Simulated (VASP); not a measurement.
# Ge7H2 in VASP: single point with PBE+D3(BJ)

Aim: the single point of Ge7H2 with PBE+D3(BJ).

All numbers are computed with VASP 6.6.1; they aren't measurements. Logs are shortened: lines on timing, memory, paths and dates and some standing lists are left out, and cuts for length are marked.

### Step 1. The cell of the first run

The cell holds a slab with vacuum, 18 atoms: a = 8.060 Å, b = 4.030 Å, c = 26.561 Å, α = 90.00°, β = 90.00°, γ = 90.00°.

### Step 2. Single point, PBE+D3(BJ)

File INCAR:

```
SYSTEM = Ge7H2
PREC = Accurate
ENCUT = 520
EDIFF = 1E-6
ISMEAR = 0
SIGMA = 0.1
LREAL = Auto
LASPH = .TRUE.
NELM = 80
ALGO = Normal
ISIF = 2
LWAVE = .FALSE.
LCHARG = .TRUE.
LDIPOL = .TRUE.
IDIPOL = 3
DIPOL = 0.5 0.5 0.472
GGA = PE
IVDW = 12
LVHAR = .TRUE.
LVACPOTAV = .TRUE.
NBANDS = 115
KPAR = 4
```

File KPOINTS:

```
Automatic mesh
0
G
  4 7 1
  0 0 0
```

File POSCAR:

```
Ge7H2
1.0
    8.0601565460      0.0000000000      0.0000000000
    0.0000000000      4.0300782730      0.0000000000
    0.0000000000      0.0000000000     26.5613790266
H Ge
4 14
Direct
    0.2500000000      0.1798895921      0.3200135050
    0.2500000000      0.8201104079      0.3200135050
    0.7500000000      0.8201104079      0.3200135050
    0.7500000000      0.1798895921      0.3200135050
    0.2500000000      0.5000000000      0.3543600651
    0.7500000000      0.5000000000      0.3543600651
    0.5000000000      0.5000000000      0.4080036593
    0.0000000000      0.5000000000      0.4080036593
    0.5000000000      0.0000000000      0.4616472535
    0.0000000000      0.0000000000      0.4616472535
    0.7488905987      0.0000000000      0.5175971791
    0.2506289646      0.0000000000      0.5132525886
    0.7557633106      0.5000000000      0.5731246381
    0.2380042711      0.5000000000      0.5654334973
    0.0094628025      0.5000000000      0.6278667001
    0.4925412396      0.5000000000      0.6244850588
    0.0511475396      0.0000000000      0.6857080831
    0.3486854981      0.0000000000      0.6557737372
```

Potentials or basis: VASP PAW PBE potentials, release 64 (H, Ge_d).

On the command line:

```sh
$ cat potpaw_PBE.64/H/POTCAR potpaw_PBE.64/Ge_d/POTCAR > POTCAR
$ mpirun -np 4 vasp_std > vasp.out
```

OUTCAR:

```text
SYSTEM = Ge7H2
   PREC = Accurate
   ENCUT = 520
   EDIFF = 1E-6
   ISMEAR = 0
   LREAL = Auto
   LASPH = .TRUE.
   NELM = 80
   ISIF = 2
   GGA = PE
   IVDW = 12
 IVDW          = 12

 ion  position               nearest neighbor table
   1  0.250  0.180  0.320-   5 1.58
   2  0.250  0.820  0.320-   5 1.58
   3  0.750  0.820  0.320-   6 1.58
   4  0.750  0.180  0.320-   6 1.58
   5  0.250  0.500  0.354-   1 1.58   2 1.58   7 2.47   8 2.47
   6  0.750  0.500  0.354-   3 1.58   4 1.58   7 2.47   8 2.47
   7  0.500  0.500  0.408-   5 2.47   6 2.47   9 2.47   9 2.47
   8  0.000  0.500  0.408-   5 2.47   6 2.47  10 2.47  10 2.47
   9  0.500  0.000  0.462-  12 2.43   7 2.47   7 2.47  11 2.50
  10  0.000  0.000  0.462-  12 2.44   8 2.47   8 2.47  11 2.51
  11  0.749  0.000  0.518-   9 2.50  13 2.50  13 2.50  10 2.51
  12  0.251  0.000  0.513-   9 2.43  10 2.44  14 2.45  14 2.45
  13  0.756  0.500  0.573-  11 2.50  11 2.50  15 2.51  16 2.52
  14  0.238  0.500  0.565-  12 2.45  12 2.45  15 2.48  16 2.58
  15  0.009  0.500  0.628-  14 2.48  13 2.51  17 2.56  17 2.56
  16  0.493  0.500  0.624-  18 2.47  18 2.47  13 2.52  14 2.58
  17  0.051  0.000  0.686-  18 2.53  15 2.56  15 2.56
  18  0.349  0.000  0.656-  16 2.47  16 2.47  17 2.53

  LATTYP: Found a simple orthorhombic cell.
 ALAT       =     4.0300782730
 B/A-ratio  =     2.0000000000
 C/A-ratio  =     6.5907848998

  Lattice vectors:

 A1 = (   0.0000000000,  -4.0300782730,   0.0000000000)
 A2 = (   8.0601565460,   0.0000000000,   0.0000000000)
 A3 = (   0.0000000000,   0.0000000000,  26.5613790266)

Analysis of symmetry for initial positions (statically):
=====================================================================
 Subroutine PRICEL returns:
 Original cell was already a primitive cell.

 Routine SETGRP: Setting up the symmetry group for a
 simple orthorhombic supercell.

 Subroutine GETGRP returns: Found  2 space group operations
 (whereof  2 operations were pure point group operations)
 out of a pool of  8 trial point group operations.

The static configuration has the point symmetry C_1h.

Analysis of symmetry for dynamics (positions and initial velocities):
=====================================================================
 Subroutine PRICEL returns:
 Original cell was already a primitive cell.

 Routine SETGRP: Setting up the symmetry group for a
 simple orthorhombic supercell.

 Subroutine GETGRP returns: Found  2 space group operations
 (whereof  2 operations were pure point group operations)
 out of a pool of  8 trial point group operations.

The dynamic configuration has the point symmetry C_1h.

 Subroutine INISYM returns: Found  2 space group operations
 (whereof  2 operations are pure point group operations),
 and found     1 'primitive' translations

----------------------------------------------------------------------------------------

                                     Primitive cell

  volume of cell :     862.7949

  direct lattice vectors                    reciprocal lattice vectors
     8.060156546  0.000000000  0.000000000     0.124067069  0.000000000  0.000000000
     0.000000000  4.030078273  0.000000000     0.000000000  0.248134138  0.000000000
     0.000000000  0.000000000 26.561379027     0.000000000  0.000000000  0.037648648

  length of vectors
     8.060156546  4.030078273 26.561379027     0.124067069  0.248134138  0.037648648

  position of ions in fractional coordinates (direct lattice)
     0.250000000  0.179889592  0.320013505
     0.250000000  0.820110408  0.320013505
     0.750000000  0.820110408  0.320013505
     0.750000000  0.179889592  0.320013505
     0.250000000  0.500000000  0.354360065
     0.750000000  0.500000000  0.354360065
[... 10 lines left out ...]
     0.051147540  0.000000000  0.685708083
     0.348685498  0.000000000  0.655773737

  ion indices of the primitive-cell ions
   primitive index   ion index
                 1           1
                 2           2
                 3           3
                 4           4
                 5           5
                 6           6
[... 10 lines left out ...]
                17          17
                18          18

----------------------------------------------------------------------------------------

 KPOINTS: Automatic mesh

Automatic generation of k-mesh.
 Grid dimensions read from file:
 generate k-points for:    4    7    1

 Generating k-lattice:

  Cartesian coordinates                     Fractional coordinates (reciprocal lattice)
     0.031016767  0.000000000  0.000000000     0.250000000  0.000000000  0.000000000
     0.000000000  0.035447734  0.000000000     0.000000000  0.142857143  0.000000000
     0.000000000  0.000000000  0.037648648     0.000000000  0.000000000  1.000000000

  Length of vectors
     0.031016767  0.035447734  0.037648648

  Shift w.r.t. Gamma in fractional coordinates (k-lattice)
     0.000000000  0.000000000  0.000000000

 Subroutine IBZKPT returns following result:
 ===========================================

 Found     12 irreducible k-points:

 Following reciprocal coordinates:
            Coordinates               Weight
  0.000000  0.000000  0.000000      1.000000
  0.250000  0.000000  0.000000      2.000000
  0.500000  0.000000  0.000000      1.000000
  0.000000  0.142857  0.000000      2.000000
  0.250000  0.142857  0.000000      4.000000
  0.500000  0.142857  0.000000      2.000000
  0.000000  0.285714  0.000000      2.000000
  0.250000  0.285714  0.000000      4.000000
  0.500000  0.285714  0.000000      2.000000
  0.000000  0.428571  0.000000      2.000000
  0.250000  0.428571  0.000000      4.000000
  0.500000  0.428571  0.000000      2.000000
   k-points           NKPTS =     12   k-points in BZ     NKDIM =     12   number of bands    NBANDS=    115
   number of dos      NEDOS =    301   number of ions     NIONS =     18
   total plane-waves  NPLWV = 360000
   dimension x,y,z NGX =    60 NGY =   30 NGZ =  200
   dimension x,y,z NGXF=   120 NGYF=   60 NGZF=  400
   ions per type =               4  14
   NGX,Y,Z   is equivalent  to a cutoff of  12.38, 12.38, 12.52 a.u.
   NGXF,Y,Z  is equivalent  to a cutoff of  24.75, 24.75, 25.04 a.u.
 SYSTEM =  Ge7H2
   PREC   = accura    normal or accurate (medium, high low for compatibility)
   ISTART =      0    job   : 0-new  1-cont  2-samecut
   ICHARG =      2    charge: 1-file 2-atom 10-const
   ISPIN  =      1    spin polarized calculation?
   LNONCOLLINEAR =      F non collinear calculations
   LSORBIT =      F    spin-orbit coupling
   LASPH  =      T    aspherical Exc in radial PAW
   ENCUT  =  520.0 eV  38.22 Ry    6.18 a.u.  14.99  7.49 49.39*2*pi/ulx,y,z
   NELM   =     80;   NELMIN=  2; NELMDL= -5     # of ELM steps
   EDIFF  = 0.1E-05   stopping-criterion for ELM
   LREAL  =      T    real-space projection
   EDIFFG = 0.1E-04   stopping-criterion for IOM
   NSW    =      0    number of steps for IOM
   IBRION =     -1    ionic relax: 0-MD 1-quasi-New 2-CG
   NFREE  =      0    steps in history (QN), initial steepest desc. (CG)
   ISIF   =      2    stress and relaxation
   ISYM   =      2    0-nonsym 1-usesym 2-fastsym
   POTIM  = 0.5000    time-step for ionic-motion
   TEBEG  =    0.0;   TEEND  =   0.0 temperature during run
   PSTRESS=    0.0 pullay stress
   NELECT =     200.0000    total number of electrons
   NUPDOWN=      -1.0000    fix difference up-down
   EMIN   =  10.00;   EMAX   =-10.00  energy-range for DOS
   EFERMI =   0.00;   METHOD = LEGACY
   ISMEAR =     0;   SIGMA  =   0.10  broadening in eV -4-tet -1-fermi 0-gaus
   EFERMI_NEDOS =   21; number of points for ismear=-14 and -15
   IALGO  =     38    algorithm
   IMIX   =      4    mixing-type and parameters
     AMIX     =   0.40;   BMIX     =  1.00
     AMIX_MAG =   1.60;   BMIX_MAG =  1.00
  volume/ion in A,a.u.               =      47.93       323.47
  Fermi-wavevector in a.u.,A,eV,Ry     =   1.005655  1.900412 13.760140  1.011342
  Thomas-Fermi vector in A             =   2.138348
   LORBIT       =      0    0 simple, 1 ext, 2 COOP (PROOUT), +10 PAW based schemes
   GGA     = PE    functional components
   LHFCALC =     F    Hartree Fock is set to
   AEXX    =    0.0000 exact exchange contribution
   IVDW    =    12    specifies the selected vdW correction
   LEPSILON=     F    determine dielectric tensor
   LRPA    =     F    only Hartree local field effects (RPA)
 non-spin polarized calculation
 Gauss-broadening in eV      SIGMA  =   0.10
  energy-cutoff  :      520.00
  volume of cell :      862.79
 maximum number of plane-waves:     23280
 NGX is ok and might be reduce to    60

 dipolmoment           0.000000      0.000000     -0.002443 electrons x Angstroem

 number of electron     199.9999751 magnetization

 dipolmoment           0.000000      0.000000      0.028459 electrons x Angstroem

 Free energy of the ion-electron system (eV)
  ---------------------------------------------------
  ext. energy  EPLUGINS =         0.00000000
  ---------------------------------------------------
  free energy    TOTEN  =       -73.65762629 eV

  energy without entropy =      -73.65738610  energy(sigma->0) =      -73.65750620

 E-fermi :  -0.9020     XC(G=0):  -4.4128

 val. band max:       -1.0757628039   @ k =   0.5000   0.0000   0.0000
 cond. band min:      -0.7045899124   @ k =   0.0000   0.4286   0.0000
 fundamental gap:      0.3711728915
 Fermi energy:        -0.9019937442

 k-point     1 :       0.0000    0.0000    0.0000
  band No.  band energies     occupation
      1     -25.9573      2.00000
      2     -25.9182      2.00000
      3     -25.8785      2.00000
      4     -25.8234      2.00000
      5     -25.7958      2.00000
      6     -25.6330      2.00000
[... 104 lines left out ...]
    111       1.9584      0.00000
    112       2.3295      0.00000
[... 1263 lines left out ...]
    111       2.6072      0.00000
    112       2.8422      0.00000
 [bands above 112 left out]

------------------------ aborting loop because EDIFF is reached ----------------------------------------

 Edisp (eV)   -3.40845

 E8    (eV) :    -1.5352

  FORCE on cell =-STRESS in cart. coord.  units (eV):
  Direction    XX          YY          ZZ          XY          YZ          ZX
  --------------------------------------------------------------------------------------
  -------------------------------------------------------------------------------------
  Total      -2.49176     2.40134    -1.43467     0.00000     0.00000     0.02493
  in kB      -4.62710     4.45919    -2.66412     0.00000     0.00000     0.04629
  external pressure =       -0.94 kB  Pullay stress =        0.00 kB

 VOLUME and BASIS-vectors are now :
 -----------------------------------------------------------------------------
  energy-cutoff  :      520.00
  volume of cell :      862.79
      direct lattice vectors                 reciprocal lattice vectors
     8.060156546  0.000000000  0.000000000     0.124067069  0.000000000  0.000000000
     0.000000000  4.030078273  0.000000000     0.000000000  0.248134138  0.000000000
     0.000000000  0.000000000 26.561379027     0.000000000  0.000000000  0.037648648

 POSITION                                       TOTAL-FORCE (eV/Angst)
 -----------------------------------------------------------------------------------
      2.01504      0.72497      8.50000        -0.005643      0.551863      0.202613
      2.01504      3.30511      8.50000        -0.005643     -0.551863      0.202613
      6.04512      3.30511      8.50000         0.003708     -0.565524      0.199221
      6.04512      0.72497      8.50000         0.003708      0.565524      0.199221
      2.01504      2.01504      9.41229         0.006904      0.000000     -0.226937
      6.04512      2.01504      9.41229         0.002389      0.000000     -0.260406
[... 10 lines left out ...]
      0.41226      0.00000     18.21335         0.019337      0.000000      0.006427
      2.81046      0.00000     17.41825        -0.010480      0.000000      0.000472
 -----------------------------------------------------------------------------------
    total drift:                               -0.000366     -0.000000      0.002150

  FREE ENERGIE OF THE ION-ELECTRON SYSTEM (eV)
  ---------------------------------------------------
  free  energy   TOTEN  =       -77.0660776854 eV

  energy  without entropy=      -77.0658375011  energy(sigma->0) =      -77.06595759

 vacuum level on the upper side and lower side of the slab         3.551         3.392
```

It took 18 min on 4 MPI ranks of Intel Xeon Platinum 8259CL at 2.50GHz (Skylake/Cascade Lake), shared host; peak memory 1.2 GiB.

Results:

| Item | Value |
| --- | --- |
| Free energy | -77.0661 eV |
| Largest force | 0.600 eV/Å |
| Band gap on the k mesh | 0.37 eV (least direct gap 0.39 eV) |
| Dispersion energy per atom | -0.189 eV |

Forces in eV/Å, atoms in the order of the input:
```
H   -0.006  0.552  0.203
H   -0.006 -0.552  0.203
H    0.004 -0.566  0.199
H    0.004  0.566  0.199
Ge   0.007  0.000 -0.227
Ge   0.002  0.000 -0.260
Ge   0.093  0.000 -0.119
Ge  -0.113  0.000 -0.153
Ge   0.256  0.000 -0.050
Ge  -0.233  0.000  0.000
Ge  -0.006  0.000  0.004
Ge   0.002  0.000  0.007
Ge  -0.008  0.000  0.000
Ge  -0.005  0.000 -0.010
Ge  -0.008  0.000 -0.003
Ge   0.007  0.000  0.000
Ge   0.019  0.000  0.006
Ge  -0.010  0.000  0.000
```

Levels at points of the mesh, in eV from the valence-band top:
```tsv
k point	band 96	band 97	band 98	band 99	band 100	band 101	band 102	band 103	band 104	band 105
(0.00, 0.00, 0.00)	-1.04	-0.68	-0.39	-0.34	-0.14	0.39	0.82	1.22	1.29	1.42
(0.50, 0.00, 0.00)	-1.10	-0.77	-0.43	-0.34	0.00	0.39	0.74	1.50	1.59	1.72
```
